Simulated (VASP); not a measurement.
# CsH (Fm-3m) in VASP: G0W0 quasiparticle levels with r2SCAN

Aim: the G0W0 quasiparticle levels of CsH with r2SCAN.

Program: VASP 6.6.1. These are calculated values, not measurements. Logs are shortened: lines on timing, memory, paths and dates and some standing lists are left out, and cuts for length are marked.

## (1) The cell of the first run

Symmetry: Fm-3m, No. 225, cubic system. Conventional cell: a = 6.378 Å, b = 6.378 Å, c = 6.378 Å, α = 90.00°, β = 90.00°, γ = 90.00°. Within 4.2 Å of Cs (site symmetry m-3m) lie 6 H at 3.19 Å. Within 4.2 Å of H (site symmetry m-3m) lie 6 Cs at 3.19 Å.

## (2) G0W0 quasiparticle levels, r2SCAN

Contents of POSCAR:

```
CsH
1.0
    0.0000000000      3.1892011459      3.1892011459
    3.1892011459      0.0000000000      3.1892011459
    3.1892011459      3.1892011459      0.0000000000
Cs H
1 1
Direct
    0.0000000000      0.0000000000      0.0000000000
    0.5000000000      0.5000000000      0.5000000000
```

Contents of INCAR.step1:

```
  PREC = Accurate
  ENCUT = 500
  EDIFF = 1E-8
  ISMEAR = 0
  SIGMA = 0.01
  LREAL = False
  LASPH = True
  NELM = 60
  ALGO = Normal
  LWAVE = True
  LCHARG = False
  METAGGA = R2SCAN
  LMIXTAU = True
```

Contents of INCAR.step2:

```
  PREC = Accurate
  ENCUT = 500
  EDIFF = 1E-8
  ISMEAR = 0
  SIGMA = 0.01
  LREAL = False
  LASPH = True
  NELM = 1
  ALGO = Exact
  LWAVE = True
  LCHARG = False
  METAGGA = R2SCAN
  LMIXTAU = True
  NBANDS = 91
  LOPTICS = True
  ISTART = 1
```

Contents of INCAR.step3:

```
  PREC = Accurate
  ENCUT = 500
  EDIFF = 1E-8
  ISMEAR = 0
  SIGMA = 0.01
  LREAL = False
  LASPH = True
  ALGO = EVGW0
  LWAVE = False
  LCHARG = False
  METAGGA = R2SCAN
  LMIXTAU = True
  NELMGW = 1
  NBANDS = 91
  ENCUTGW = 150.0
  NOMEGA = 96
  PRECFOCK = Fast
  ISTART = 1
  NBANDSGW = 13
  OMEGAMAX = 20
```

Contents of KPOINTS:

```
Automatic mesh
0
Gamma
  4 4 4
```

Potentials or basis: VASP PAW PBE potentials, release 64 (Cs_sv_GW, H_GW).

Command:

```
cat potpaw_PBE.64/Cs_sv_GW/POTCAR potpaw_PBE.64/H_GW/POTCAR > POTCAR
cp INCAR.step1 INCAR
mpirun -np 1 vasp_std > vasp.out
cp INCAR.step2 INCAR
mpirun -np 1 vasp_std > vasp.out
cp INCAR.step3 INCAR
mpirun -np 1 vasp_std > vasp.out
```

OUTCAR:

```text
PREC = Accurate
   ENCUT = 500
   EDIFF = 1E-8
   ISMEAR = 0
   LREAL = False
   LASPH = True
   METAGGA = R2SCAN
   NELMGW = 1
   ENCUTGW = 150.0
   PRECFOCK = Fast
   ISTART = 1

 ion  position               nearest neighbor table
   1  0.000  0.000  0.000-
   2  0.500  0.500  0.500-

  LATTYP: Found a face centered cubic cell.
 ALAT       =     6.3784022918

  Lattice vectors:

 A1 = (   0.0000000000,   3.1892011459,   3.1892011459)
 A2 = (   3.1892011459,   0.0000000000,   3.1892011459)
 A3 = (   3.1892011459,   3.1892011459,   0.0000000000)

Analysis of symmetry for initial positions (statically):
=====================================================================
 Subroutine PRICEL returns:
 Original cell was already a primitive cell.

 Routine SETGRP: Setting up the symmetry group for a
 face centered cubic supercell.

 Subroutine GETGRP returns: Found 48 space group operations
 (whereof 48 operations were pure point group operations)
 out of a pool of 48 trial point group operations.

The static configuration has the point symmetry O_h .

Analysis of symmetry for dynamics (positions and initial velocities):
=====================================================================
 Subroutine PRICEL returns:
 Original cell was already a primitive cell.

 Routine SETGRP: Setting up the symmetry group for a
 face centered cubic supercell.

 Subroutine GETGRP returns: Found 48 space group operations
 (whereof 48 operations were pure point group operations)
 out of a pool of 48 trial point group operations.

The dynamic configuration has the point symmetry O_h .

 Subroutine INISYM returns: Found 48 space group operations
 (whereof 48 operations are pure point group operations),
 and found     1 'primitive' translations

----------------------------------------------------------------------------------------

                                     Primitive cell

  volume of cell :      64.8748

  direct lattice vectors                    reciprocal lattice vectors
     0.000000000  3.189201146  3.189201146    -0.156779073  0.156779073  0.156779073
     3.189201146  0.000000000  3.189201146     0.156779073 -0.156779073  0.156779073
     3.189201146  3.189201146  0.000000000     0.156779073  0.156779073 -0.156779073

  length of vectors
     4.510211514  4.510211514  4.510211514     0.271549320  0.271549320  0.271549320

  position of ions in fractional coordinates (direct lattice)
     0.000000000  0.000000000  0.000000000
     0.500000000  0.500000000  0.500000000

  ion indices of the primitive-cell ions
   primitive index   ion index
                 1           1
                 2           2

----------------------------------------------------------------------------------------

 KPOINTS: Automatic mesh

Automatic generation of k-mesh.
 Grid dimensions read from file:
 generate k-points for:    4    4    4

 Generating k-lattice:

  Cartesian coordinates                     Fractional coordinates (reciprocal lattice)
    -0.039194768  0.039194768  0.039194768     0.250000000  0.000000000  0.000000000
     0.039194768 -0.039194768  0.039194768     0.000000000  0.250000000  0.000000000
     0.039194768  0.039194768 -0.039194768     0.000000000  0.000000000  0.250000000

  Length of vectors
     0.067887330  0.067887330  0.067887330

  Shift w.r.t. Gamma in fractional coordinates (k-lattice)
     0.000000000  0.000000000  0.000000000

 Subroutine IBZKPT returns following result:
 ===========================================

 Found      8 irreducible k-points:

 Following reciprocal coordinates:
            Coordinates               Weight
  0.000000  0.000000  0.000000      1.000000
  0.250000  0.000000  0.000000      8.000000
  0.500000  0.000000  0.000000      4.000000
  0.250000  0.250000  0.000000      6.000000
  0.500000  0.250000  0.000000     24.000000
 -0.250000  0.250000  0.000000     12.000000
  0.500000  0.500000  0.000000      3.000000
 -0.250000  0.500000  0.250000      6.000000
   k-points           NKPTS =      8   k-points in BZ     NKDIM =     64   number of bands    NBANDS=     91
   number of dos      NEDOS =    301   number of ions     NIONS =      2
   total plane-waves  NPLWV =  46656
   dimension x,y,z NGX =    36 NGY =   36 NGZ =   36
   dimension x,y,z NGXF=    72 NGYF=   72 NGZF=   72
   ions per type =               1   1
   NGX,Y,Z   is equivalent  to a cutoff of  13.27, 13.27, 13.27 a.u.
   NGXF,Y,Z  is equivalent  to a cutoff of  26.54, 26.54, 26.54 a.u.
 SYSTEM =  unknown system
   PREC   = accura    normal or accurate (medium, high low for compatibility)
   ISTART =      1    job   : 0-new  1-cont  2-samecut
   ICHARG =      0    charge: 1-file 2-atom 10-const
   ISPIN  =      1    spin polarized calculation?
   LNONCOLLINEAR =      F non collinear calculations
   LSORBIT =      F    spin-orbit coupling
   LASPH  =      T    aspherical Exc in radial PAW
   ENCUT  =  500.0 eV  36.75 Ry    6.06 a.u.   8.22  8.22  8.22*2*pi/ulx,y,z
   NELM   =     60;   NELMIN=  2; NELMDL=  0     # of ELM steps
   EDIFF  = 0.1E-07   stopping-criterion for ELM
   LREAL  =      F    real-space projection
   EDIFFG = 0.1E-06   stopping-criterion for IOM
   NSW    =      0    number of steps for IOM
   IBRION =     -1    ionic relax: 0-MD 1-quasi-New 2-CG
   NFREE  =      0    steps in history (QN), initial steepest desc. (CG)
   ISIF   =      0    stress and relaxation
   ISYM   =      3    0-nonsym 1-usesym 2-fastsym
   POTIM  = 0.5000    time-step for ionic-motion
   TEBEG  =    0.0;   TEEND  =   0.0 temperature during run
   PSTRESS=    0.0 pullay stress
   NELECT =      10.0000    total number of electrons
   NUPDOWN=      -1.0000    fix difference up-down
   EMIN   =  10.00;   EMAX   =-10.00  energy-range for DOS
   EFERMI =   0.00;   METHOD = LEGACY
   ISMEAR =     0;   SIGMA  =   0.01  broadening in eV -4-tet -1-fermi 0-gaus
   EFERMI_NEDOS =   21; number of points for ismear=-14 and -15
   IALGO  =     38    algorithm
   IMIX   =      4    mixing-type and parameters
     AMIX     =   0.40;   BMIX     =  1.00
     AMIX_MAG =   1.60;   BMIX_MAG =  1.00
  volume/ion in A,a.u.               =      32.44       218.90
  Fermi-wavevector in a.u.,A,eV,Ry     =   0.877774  1.658753 10.483125  0.770488
  Thomas-Fermi vector in A             =   1.997769
   LORBIT       =      0    0 simple, 1 ext, 2 COOP (PROOUT), +10 PAW based schemes
   METAGGA = R2SCAN    functional components
   LHFCALC =     T    Hartree Fock is set to
   PRECFOCK=fast      Normal, Fast or Accurate (Low or Medium for compatibility)
   ENCUT4O =  -1.0   cutoff for four orbital integrals eV
   NKREDX  =     1    reduce k-point grid by
   NKREDY  =     1    reduce k-point grid by
   NKREDZ  =     1    reduce k-point grid by
   AEXX    =    1.0000 exact exchange contribution
   HFSCREEN=    0.0000 screening length (either q_TF or 0.3 A-1)
   HFSCREENC=   0.0000 screening length for correlation (either q_TF or 0.3 A-1)
   ENCUTFOCK=  -1.0 apply spherical cutoff to Coloumb kernel
   IVDW    =     0    specifies the selected vdW correction
   LEPSILON=     F    determine dielectric tensor
   LRPA    =     F    only Hartree local field effects (RPA)
   LRPAFORCE           =     F    calculate RPA forces
   ENCUTGW             = 150.0    cutoff for response function in eV
   ENCUTGWSOFT         = 120.0    soft cutoff for Coulomb kernel in GW response function in eV
   ENCUTLF             =  -1.0    cutoff for local field effects
   NELMGW              =     1    number of iterations in solving QP/BSE equation
   NELMHF              =     1    number of iterations in the inner HF iteration
   NKREDLFX            =     1    NKREDLFY  =   1   NKREDLFZ  =   1
 non-spin polarized calculation
 Gauss-broadening in eV      SIGMA  =   0.01
  energy-cutoff  :      500.00
  volume of cell :       64.87
 maximum number of plane-waves:      1676
 NGX is ok and might be reduce to    36
  NGX = 18; NGY = 18; NGZ = 18
   NGX = 17   NGY = 17   NGZ = 17
 maximum number of plane-waves:       290
 NGX is ok and might be reduce to    18

 QP shifts <psi_nk| G(iteration)W_0 |psi_nk>: iteration 1
 for sc-GW calculations column KS-energies equals QP-energies in previous step
 and V_xc(KS)=  KS-energies - (<T + V_ion + V_H > + <T+V_H+V_ion>^1  + <V_x>^1)

 k-point   1 :       0.0000    0.0000    0.0000
  band No.  KS-energies  QP-energies   sigma(KS)   V_xc(KS)     V^pw_x(r,r')   Z            occupation Imag(sigma)

      1     -21.2113     -21.6889     -15.6575     -14.9446     -22.6885       0.6698       2.0000       1.0822
      2      -7.3018      -8.8146     -15.4527     -13.5474     -17.5950       0.7940       2.0000       0.0682
      3      -7.3018      -8.8146     -15.4527     -13.5474     -17.5950       0.7940       2.0000       0.0682
      4      -7.3018      -8.8146     -15.4527     -13.5474     -17.5950       0.7940       2.0000       0.0682
      5      -0.7887      -2.1358     -10.6555      -8.8571     -12.4260       0.7491       2.0000       0.0795
      6       6.5495       7.5120      -6.3277      -7.5242      -3.2097       0.8044       0.0000      -0.0697
      7       6.5495       7.5120      -6.3277      -7.5242      -3.2097       0.8044       0.0000      -0.0697
      8       6.5495       7.5120      -6.3277      -7.5242      -3.2097       0.8044       0.0000      -0.0697
      9       7.1917       7.7738      -7.2966      -8.0523      -4.1592       0.7704       0.0000      -0.0921
     10       8.4660       9.5437      -7.2168      -8.5826      -3.9081       0.7890       0.0000      -0.0928
     11       8.4660       9.5437      -7.2168      -8.5826      -3.9081       0.7890       0.0000      -0.0928
     12       9.5651      10.1432      -4.6051      -5.2969      -0.9708       0.8356       0.0000      -0.2547
     13      10.7478      11.7865      -5.7784      -7.0552      -2.1747       0.8135       0.0000      -0.1908

 k-point   2 :       0.2500    0.0000    0.0000
  band No.  KS-energies  QP-energies   sigma(KS)   V_xc(KS)     V^pw_x(r,r')   Z            occupation Imag(sigma)

      1     -21.1713     -21.6520     -15.7003     -14.9869     -22.7104       0.6738       2.0000       1.0749
      2      -7.7493      -9.2821     -14.9588     -12.9876     -17.2454       0.7776       2.0000       0.1099
      3      -7.3483      -8.8655     -15.4124     -13.4982     -17.5593       0.7926       2.0000       0.0671
      4      -7.3483      -8.8655     -15.4124     -13.4982     -17.5593       0.7926       2.0000       0.0671
      5      -0.0080      -1.2702     -11.3344      -9.6609     -12.9384       0.7543       2.0000       0.0567
      6       4.8554       5.5556      -6.0559      -6.9132      -3.2036       0.8168       0.0000      -0.0539
      7       6.5940       7.5526      -6.4023      -7.5890      -3.3418       0.8078       0.0000      -0.0658
      8       6.5940       7.5526      -6.4023      -7.5890      -3.3418       0.8078       0.0000      -0.0658
      9       7.1731       7.8050      -6.1814      -6.9832      -2.9563       0.7881       0.0000      -0.0909
     10       8.1262       9.1857      -6.8236      -8.1512      -3.5762       0.7980       0.0000      -0.0915
     11       8.1262       9.1857      -6.8236      -8.1512      -3.5762       0.7980       0.0000      -0.0915
     12      11.7040      12.7235      -5.6159      -6.8542      -1.8373       0.8233       0.0000      -0.3014
     13      13.1291      14.6010      -6.5341      -8.3599      -2.4981       0.8062       0.0000      -0.2942
[... 72 lines left out ...]
      1     -21.1051     -21.5952     -15.7679     -15.0577     -22.7486       0.6901       2.0000       1.0583
      2      -8.0078      -9.5752     -14.7495     -12.7330     -16.9773       0.7773       2.0000       0.0782
      3      -7.5706      -9.1056     -15.2067     -13.2553     -17.3814       0.7866       2.0000       0.0707
      4      -7.5706      -9.1056     -15.2067     -13.2553     -17.3814       0.7866       2.0000       0.0707
      5      -0.2858      -1.5470     -11.2819      -9.5821     -13.0923       0.7420       2.0000       0.0689
      6       4.3626       5.1171      -5.5429      -6.4620      -2.6064       0.8210       0.0000      -0.0550
      7       6.8993       7.4239      -5.9408      -6.5981      -2.8309       0.7982       0.0000      -0.0810
      8       9.5024      10.4895      -8.0939      -9.3604      -4.6660       0.7793       0.0000      -0.1593
      9       9.5952      10.3079      -5.9266      -6.8104      -2.4816       0.8064       0.0000      -0.1567
     10       9.5952      10.3079      -5.9266      -6.8104      -2.4816       0.8064       0.0000      -0.1567
     11       9.9395      11.2156      -7.8683      -9.5128      -4.3922       0.7760       0.0000      -0.1329
     12      10.2644      11.7778      -7.7501      -9.6371      -4.3132       0.8021       0.0000      -0.1930
     13      10.2644      11.7778      -7.7501      -9.6371      -4.3132       0.8021       0.0000      -0.1930

 k-point   8 :      -0.2500    0.5000    0.2500
  band No.  KS-energies  QP-energies   sigma(KS)   V_xc(KS)     V^pw_x(r,r')   Z            occupation Imag(sigma)

      1     -21.1046     -21.5949     -15.7692     -15.0582     -22.7487       0.6897       2.0000       1.0594
      2      -7.7976      -9.3521     -14.9569     -12.9714     -17.1566       0.7829       2.0000       0.0749
      3      -7.7976      -9.3521     -14.9569     -12.9714     -17.1566       0.7829       2.0000       0.0749
      4      -7.6155      -9.1424     -15.1327     -13.1781     -17.3716       0.7812       2.0000       0.0927
      5       0.1319      -1.1007     -11.6804     -10.0357     -13.3984       0.7494       2.0000       0.0569
      6       5.4149       6.1569      -5.8925      -6.8075      -2.8964       0.8109       0.0000      -0.0627
      7       5.4149       6.1569      -5.8925      -6.8075      -2.8964       0.8109       0.0000      -0.0627
      8       6.6093       7.4105      -6.1204      -7.1016      -3.1070       0.8165       0.0000      -0.0598
      9       9.8147      10.9822      -8.2934      -9.7985      -4.8368       0.7757       0.0000      -0.1432
     10      10.2791      11.3581      -6.7815      -8.1235      -3.2903       0.8040       0.0000      -0.1918
     11      10.2791      11.3581      -6.7815      -8.1235      -3.2903       0.8040       0.0000      -0.1918
     12      10.2791      11.3581      -6.7815      -8.1235      -3.2903       0.8040       0.0000      -0.1918
     13      11.1385      12.1383      -7.1254      -8.3684      -3.4156       0.8043       0.0000      -0.2481
```

Run time: 4.8 min. Hardware: 1 thread of AMD EPYC 9R14 (Zen 4), shared host; peak memory 0.67 GiB.

Results:

| Quantity | Value |
| --- | --- |
| Quasiparticle gap | 4.49 eV |
| Least direct quasiparticle gap | 4.49 eV |
| Band gap of the starting levels on the mesh | 2.68 eV |
| Least direct gap of the starting levels on the mesh | 2.68 eV |

Caveat: the k points lie up to 0.43 Å⁻¹ apart; bands, screening cutoff and mesh are small and nothing is extrapolated, so the quasiparticle values aren't converged; spin-orbit coupling is left out, which moves the levels of the heavy elements.
